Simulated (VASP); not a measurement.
# HPt24 in VASP: relaxation of the atoms with PBE+D3(BJ)

Aim: the relaxation of the atoms of HPt24 with PBE+D3(BJ).

Everything below comes from runs of VASP 6.6.1. Logs are shortened: lines on timing, memory, paths and dates and some standing lists are left out, and cuts for length are marked.

## 1. The cell of the first run

The cell holds a slab with vacuum, 25 atoms: a = 5.556 Å, b = 7.857 Å, c = 25.945 Å, α = 90.00°, β = 90.00°, γ = 90.00°.

## 2. Relaxation of the atoms, PBE+D3(BJ)

Input file INCAR:

```
SYSTEM = HPt24
PREC = Accurate
ENCUT = 520
EDIFF = 1E-6
ISMEAR = 0
SIGMA = 0.1
LREAL = Auto
LASPH = .True.
NELM = 100
ALGO = Normal
ISIF = 2
LWAVE = .False.
LCHARG = .False.
LDIPOL = .True.
IDIPOL = 3
DIPOL = 0.5 0.5 0.468
GGA = PE
IVDW = 12
IBRION = 2
NSW = 90
EDIFFG = -0.03
LUSENCCL = .False.
```

Input file KPOINTS:

```
regular mesh
0
Gamma
  5 4 1
  0 0 0
```

Input file POSCAR:

```
HPt24
1.0
    5.5558884578      0.0000000000      0.0000000000
    0.0000000000      7.8572128081      0.0000000000
    0.0000000000      0.0000000000     25.9448605723
Pt H
24 1
Selective dynamics
Direct
    0.2500000000      0.2500000000      0.3276178716  F F F
    0.2500000000      0.7500000000      0.3276178716  F F F
    0.7500000000      0.2500000000      0.3276178716  F F F
    0.7500000000      0.7500000000      0.3276178716  F F F
    0.5000000000      0.5000000000      0.3811534113  F F F
    0.5000000000      0.0000000000      0.3811534113  F F F
    0.0000000000      0.5000000000      0.3811534113  F F F
    0.0000000000      0.0000000000      0.3811534113  F F F
    0.7500000000      0.7500000000      0.4346889511  F F F
    0.7500000000      0.2500000000      0.4346889511  F F F
    0.2500000000      0.7500000000      0.4346889511  F F F
    0.2500000000      0.2500000000      0.4346889511  F F F
    0.0000000000      0.0000000000      0.4881253607  T T T
    0.0000000000      0.5000000000      0.4881253607  T T T
    0.5000000000      0.0000000000      0.4881253607  T T T
    0.5000000000      0.5000000000      0.4881253607  T T T
    0.2500000000      0.2500000000      0.5455055703  T T T
    0.2500000000      0.7500000000      0.5455055703  T T T
    0.7500000000      0.2500000000      0.5455055703  T T T
    0.7500000000      0.7500000000      0.5455055703  T T T
    0.5000000000      0.5000000000      0.5927662084  T T T
    0.5000000000      0.0000000000      0.5927662084  T T T
    0.0000000000      0.5000000000      0.5927662084  T T T
    0.0000000000      0.0000000000      0.5927662084  T T T
    0.2500000000      0.2500000000      0.6104961167  T T T
```

Potentials or basis: VASP PAW PBE potentials, release 64 (Pt, H).

Launch:

```
$ cat potpaw_PBE.64/Pt/POTCAR potpaw_PBE.64/H/POTCAR > POTCAR
$ mpirun -np 1 vasp_std > vasp.out
```

OUTCAR:

```text
SYSTEM = HPt24
   PREC = Accurate
   ENCUT = 520
   EDIFF = 1E-6
   ISMEAR = 0
   LREAL = Auto
   LASPH = .True.
   NELM = 100
   ISIF = 2
   GGA = PE
   IVDW = 12
   IBRION = 2
   NSW = 90
   EDIFFG = -0.03
 IVDW          = 12

 ion  position               nearest neighbor table
   1  0.250  0.250  0.328-   5 2.78   6 2.78   7 2.78   8 2.78   3 2.78   3 2.78  12 2.78
   2  0.250  0.750  0.328-   5 2.78   6 2.78   7 2.78   8 2.78   4 2.78   4 2.78  11 2.78
   3  0.750  0.250  0.328-   5 2.78   6 2.78   7 2.78   8 2.78   1 2.78   1 2.78  10 2.78
   4  0.750  0.750  0.328-   5 2.78   6 2.78   7 2.78   8 2.78   2 2.78   2 2.78   9 2.78
   5  0.500  0.500  0.381-  16 2.78   2 2.78   3 2.78   4 2.78   1 2.78   7 2.78   7 2.78  11 2.78
                            12 2.78   9 2.78  10 2.78
   6  0.500  0.000  0.381-  15 2.78   2 2.78   3 2.78   4 2.78   1 2.78   8 2.78   8 2.78  11 2.78
                            12 2.78   9 2.78  10 2.78
   7  0.000  0.500  0.381-  14 2.78   2 2.78   3 2.78   4 2.78   1 2.78   5 2.78   5 2.78  11 2.78
                            12 2.78   9 2.78  10 2.78
   8  0.000  0.000  0.381-  13 2.78   2 2.78   3 2.78   4 2.78   1 2.78   6 2.78   6 2.78  11 2.78
                            12 2.78   9 2.78  10 2.78
   9  0.750  0.750  0.435-  13 2.78  14 2.78  15 2.78  16 2.78  11 2.78  11 2.78   4 2.78   7 2.78
                             8 2.78   5 2.78   6 2.78  20 2.88
  10  0.750  0.250  0.435-  13 2.78  14 2.78  15 2.78  16 2.78  12 2.78  12 2.78   3 2.78   7 2.78
                             8 2.78   5 2.78   6 2.78  19 2.88
  11  0.250  0.750  0.435-  13 2.78  14 2.78  15 2.78  16 2.78   9 2.78   9 2.78   2 2.78   7 2.78
[... 8 lines left out ...]
                            19 2.83  20 2.83  17 2.83  18 2.83
  16  0.500  0.500  0.488-  21 2.71   5 2.78  10 2.78  11 2.78  12 2.78   9 2.78  14 2.78  14 2.78
                            19 2.83  20 2.83  17 2.83  18 2.83
  17  0.250  0.250  0.546-  25 1.69  22 2.70  23 2.70  24 2.70  21 2.70  19 2.78  19 2.78  16 2.83
                            13 2.83  14 2.83  15 2.83  12 2.88
  18  0.250  0.750  0.546-  21 2.70  22 2.70  23 2.70  24 2.70  20 2.78  20 2.78  15 2.83  16 2.83
                            13 2.83  14 2.83  11 2.88
  19  0.750  0.250  0.546-  21 2.70  22 2.70  23 2.70  24 2.70  17 2.78  17 2.78  15 2.83  16 2.83
                            13 2.83  14 2.83  10 2.88
  20  0.750  0.750  0.546-  21 2.70  22 2.70  23 2.70  24 2.70  18 2.78  18 2.78  15 2.83  16 2.83
                            13 2.83  14 2.83   9 2.88
  21  0.500  0.500  0.593-  17 2.70  18 2.70  19 2.70  20 2.70  16 2.71  23 2.78  23 2.78
  22  0.500  0.000  0.593-  17 2.70  18 2.70  19 2.70  20 2.70  15 2.71  24 2.78  24 2.78
  23  0.000  0.500  0.593-  17 2.70  18 2.70  19 2.70  20 2.70  14 2.71  21 2.78  21 2.78
  24  0.000  0.000  0.593-  17 2.70  18 2.70  19 2.70  20 2.70  13 2.71  22 2.78  22 2.78
  25  0.250  0.250  0.610-  17 1.69

  LATTYP: Found a simple orthorhombic cell.
 ALAT       =     5.5558884578
 B/A-ratio  =     1.4142135624
 C/A-ratio  =     4.6697950777

  Lattice vectors:

 A1 = (   5.5558884578,   0.0000000000,   0.0000000000)
 A2 = (   0.0000000000,   7.8572128081,   0.0000000000)
 A3 = (   0.0000000000,   0.0000000000,  25.9448605723)

[... 221 lines left out ...]
  free energy    TOTEN  =      -139.17381031 eV

  energy without entropy =     -138.92796385  energy(sigma->0) =     -139.05088708

------------------------ aborting loop because EDIFF is reached ----------------------------------------

 Edisp (eV)  -13.38733

 E8    (eV) :    -6.3553
[... 48 lines left out ...]
  FREE ENERGIE OF THE ION-ELECTRON SYSTEM (eV)
  ---------------------------------------------------
  free  energy   TOTEN  =      -152.5611416446 eV

  energy  without entropy=     -152.3152951888  energy(sigma->0) =     -152.43821842

 dipolmoment           0.000000      0.000000      0.000753 electrons x Angstroem

--------------------------------------- Ionic step        2  -------------------------------------------

 number of electron     241.0000034 magnetization

------------------------ aborting loop because EDIFF is reached ----------------------------------------
[... 123 lines left out ...]
 number of electron     241.0000027 magnetization

------------------------ aborting loop because EDIFF is reached ----------------------------------------

 vacuum level on the upper side and lower side of the slab       (xc-potential included)        -0.118        -0.010

 Edisp (eV)  -13.38173

 E8    (eV) :    -6.3523

  FORCE on cell =-STRESS in cart. coord.  units (eV):
  Direction    XX          YY          ZZ          XY          YZ          ZX
  --------------------------------------------------------------------------------------
  -------------------------------------------------------------------------------------
  Total     -25.25107   -14.80236    -2.74093     0.00000     0.00000     0.00000
  in kB     -35.72046   -20.93959    -3.87735     0.00000     0.00000     0.00000
  external pressure =      -20.18 kB  Pullay stress =        0.00 kB
[... 298 lines left out ...]
--------------------------------------- Ionic step        9  -------------------------------------------

 number of electron     241.0000022 magnetization

 dipolmoment           0.000000      0.000000     -0.027589 electrons x Angstroem

 Free energy of the ion-electron system (eV)
  ---------------------------------------------------
  ext. energy  EPLUGINS =         0.00000000
  ---------------------------------------------------
  free energy    TOTEN  =      -139.21102204 eV

  energy without entropy =     -138.96323604  energy(sigma->0) =     -139.08712904

 E-fermi :  -0.0752     XC(G=0):  -5.1220

 val. band max:       -0.0752870692   @ k =   0.0000   0.0000   0.0000
 cond. band min:      -0.0692348456   @ k =   0.4000   0.5000   0.0000
 fundamental gap:      0.0060522236
 Fermi energy:        -0.0752437451

 k-point     1 :       0.0000    0.0000    0.0000
  band No.  band energies     occupation
      1      -9.5434      2.00000
      2      -8.1204      2.00000
      3      -7.1856      2.00000
      4      -7.1270      2.00000
      5      -7.1197      2.00000
      6      -6.8952      2.00000
[... 1204 lines left out ...]
    131       1.1464      0.00000
    132       1.2800      0.00000
 [bands above 132 left out]

------------------------ aborting loop because EDIFF is reached ----------------------------------------

 vacuum level on the upper side and lower side of the slab       (xc-potential included)        -0.067         0.044

 Edisp (eV)  -13.38809

 E8    (eV) :    -6.3555

  FORCE on cell =-STRESS in cart. coord.  units (eV):
  Direction    XX          YY          ZZ          XY          YZ          ZX
  --------------------------------------------------------------------------------------
  -------------------------------------------------------------------------------------
  Total     -25.25235   -14.97465    -2.49325     0.00000     0.00000     0.00000
  in kB     -35.72227   -21.18332    -3.52697     0.00000     0.00000     0.00000
  external pressure =      -20.14 kB  Pullay stress =        0.00 kB
[... 40 lines left out ...]
  FREE ENERGIE OF THE ION-ELECTRON SYSTEM (eV)
  ---------------------------------------------------
  free  energy   TOTEN  =      -152.5991103480 eV

  energy  without entropy=     -152.3513243449  energy(sigma->0) =     -152.47521735

 reached required accuracy - stopping structural energy minimisation

 vacuum level on the upper side and lower side of the slab         5.217         5.329
```

OSZICAR:

```text
N       E                     dE             d eps       ncg     rms          rms(c)
DAV:   1     0.168836505241E+04    0.16884E+04   -0.10342E+05  2592   0.141E+03
DAV:   2    -0.111148675817E+02   -0.16995E+04   -0.15700E+04  3128   0.282E+02
DAV:   3    -0.142170362820E+03   -0.13106E+03   -0.11832E+03  3088   0.721E+01
[... 132 lines left out ...]
DAV:   5    -0.139211045114E+03    0.11820E-03   -0.28382E-04  2928   0.632E-02    0.598E-02
DAV:   6    -0.139211033505E+03    0.11609E-04   -0.10013E-04  2864   0.399E-02    0.446E-02
DAV:   7    -0.139211026809E+03    0.66959E-05   -0.59263E-05  2840   0.320E-02    0.255E-02
DAV:   8    -0.139211022311E+03    0.44982E-05   -0.14516E-05  2808   0.161E-02    0.139E-02
DAV:   9    -0.139211022042E+03    0.26861E-06   -0.30781E-06  1648   0.766E-03
   9 F= -.15259911E+03 E0= -.15247522E+03  d E =-.373951E-03
```

CONTCAR:

```text
HPt24
    1.000000000000000
     5.5558884578000001    0.0000000000000000    0.0000000000000000
     0.0000000000000000    7.8572128080999999    0.0000000000000000
     0.0000000000000000    0.0000000000000000   25.9448605723000014
  Pt              H
    24     1
Selective dynamics
Direct
     0.2500000000000000    0.2500000000000000    0.3276178715999976   F   F   F
     0.2500000000000000    0.7500000000000000    0.3276178715999976   F   F   F
     0.7500000000000000    0.2500000000000000    0.3276178715999976   F   F   F
     0.7500000000000000    0.7500000000000000    0.3276178715999976   F   F   F
     0.5000000000000000    0.5000000000000000    0.3811534112999979   F   F   F
     0.5000000000000000    0.0000000000000000    0.3811534112999979   F   F   F
     0.0000000000000000    0.5000000000000000    0.3811534112999979   F   F   F
     0.0000000000000000    0.0000000000000000    0.3811534112999979   F   F   F
     0.7500000000000000    0.7500000000000000    0.4346889511000001   F   F   F
     0.7500000000000000    0.2500000000000000    0.4346889511000001   F   F   F
     0.2500000000000000    0.7500000000000000    0.4346889511000001   F   F   F
     0.2500000000000000    0.2500000000000000    0.4346889511000001   F   F   F
     0.9999481325338431    0.9996498833223069    0.4880035393356842   T   T   T
     0.9999481325338431    0.5003501166776931    0.4880035393356842   T   T   T
     0.5000518674661569    0.9996498833223069    0.4880035393356842   T   T   T
     0.5000518674661569    0.5003501166776931    0.4880035393356842   T   T   T
     0.2500000000000000    0.2500000000000000    0.5459853090227883   T   T   T
[... 32 lines left out ...]
  0.00000000E+00  0.00000000E+00  0.00000000E+00
  0.00000000E+00  0.00000000E+00  0.00000000E+00
```

Run time: 38 min. Hardware: 1 × NVIDIA H100 80GB with 1 thread of AMD EPYC 7R13 (Zen 3), shared host; peak memory 2.3 GiB.

Results:

| Quantity | Value |
| --- | --- |
| Free energy | -152.5991 eV |
| Energy gained by relaxing | 1.5 meV/atom |
| Ionic steps | 9 |
| Band gap on the k mesh | zero (an odd number of electrons rules out a gap without spin polarisation) |
| Dispersion energy per atom | -0.536 eV |

Step by step:
| step | energy change (eV) | largest force on free atoms (eV/Å) | pressure (GPa) |
| --- | --- | --- | --- |
| 1 | 0.0000 | 0.4993 | -2.01 |
| 2 | -0.0270 | 0.2167 | -2.02 |
| 3 | -0.0333 | 0.1389 | -2.02 |
| 4 | -0.0333 | 0.1512 | -2.02 |
| 5 | -0.0364 | 0.0983 | -2.02 |
| 6 | -0.0366 | 0.1065 | -2.03 |
| 7 | -0.0374 | 0.0632 | -2.02 |
| 8 | -0.0376 | 0.0326 | -2.02 |
| 9 | -0.0380 | 0.0280 | -2.01 |

Final structure:
```
CELL_PARAMETERS angstrom
5.55589 0.00000 0.00000
0.00000 7.85721 0.00000
0.00000 0.00000 25.94486
ATOMIC_POSITIONS crystal
Pt 0.25000 0.25000 0.32762
Pt 0.25000 0.75000 0.32762
Pt 0.75000 0.25000 0.32762
Pt 0.75000 0.75000 0.32762
Pt 0.50000 0.50000 0.38115
Pt 0.50000 0.00000 0.38115
Pt 0.00000 0.50000 0.38115
Pt 0.00000 0.00000 0.38115
Pt 0.75000 0.75000 0.43469
Pt 0.75000 0.25000 0.43469
Pt 0.25000 0.75000 0.43469
Pt 0.25000 0.25000 0.43469
Pt 0.99995 0.99965 0.48800
Pt 0.99995 0.50035 0.48800
Pt 0.50005 0.99965 0.48800
Pt 0.50005 0.50035 0.48800
Pt 0.25000 0.25000 0.54599
Pt 0.25000 0.75000 0.54499
Pt 0.75000 0.25000 0.54471
Pt 0.75000 0.75000 0.54489
Pt 0.50308 0.50382 0.59313
Pt 0.50308 0.99618 0.59313
Pt 0.99692 0.50382 0.59313
Pt 0.99692 0.99618 0.59313
H 0.25000 0.25000 0.60866
```

Levels at points of the mesh, in eV from the Fermi level:
| k point | band 118 | band 119 | band 120 | band 121 | band 122 | band 123 | band 124 | band 125 | band 126 | band 127 |
| --- | --- | --- | --- | --- | --- | --- | --- | --- | --- | --- |
| (0.00, 0.00, 0.00) | 0.09 | 0.09 | 0.14 | 0.16 | 0.16 | 0.16 | 0.23 | 0.29 | 0.30 | 0.37 |
| (0.00, 0.50, 0.00) | 0.15 | 0.15 | 0.15 | 0.25 | 0.27 | 0.27 | 0.28 | 0.30 | 0.30 | 0.53 |

Caveat: spin-orbit coupling is left out, which moves the levels of the heavy elements.
